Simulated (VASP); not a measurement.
Sr: single point with LDA

Crystal: Sr.

```
Sr
1.0
     4.39620    0.00000    0.00000
    -2.19810    3.80722    0.00000
     0.00000    0.00000    7.05000
Sr
2
Direct
  0.33333 0.66667 0.25000
  0.66667 0.33333 0.75000
```

This cell differs from its parent crystal: equal xx and yy strain of +2 %.

| Item | Value |
| --- | --- |
| Program | VASP 6.6.1 |
| Task | single point |
| Functional | LDA |
| Potentials or basis | VASP PAW LDA potentials, release 64 (Sr_sv) |
| Cutoff | 520 eV |
| k mesh | 10 × 10 × 5 |
| Occupations | fermi-dirac, width 0.08 eV |
| Spin | no spin polarisation |
| Dipole correction | no |
| Further INCAR settings | ALGO = Normal; EDIFF = 1e-06; NBANDS = 17 |

* Pressure: -1.9 GPa
* Band gap on the k mesh: zero (bands 10 and 11 overlap by 0.14 eV)

Stress tensor (GPa, compression positive):
```
-1.96  0.00  0.00
 0.00 -1.96  0.00
 0.00  0.00 -1.64
```

Levels at points of the mesh, in eV from the Fermi level:
```tsv
k point	band 8	band 9	band 10	band 11	band 12	band 13
(0.00, 0.00, 0.00)	-18.59	-3.56	-1.10	0.11	2.11	2.11
(0.50, 0.00, 0.00)	-18.62	-1.17	-0.56	0.12	0.22	1.25
```

Wall time 51 s on 1 thread of Intel(R) Xeon(R) Platinum 8488C (Sapphire Rapids) (shared host), peak memory 0.23 GiB.

Caveat: the cell differs from its parent crystal (equal xx and yy strain of +2 %).
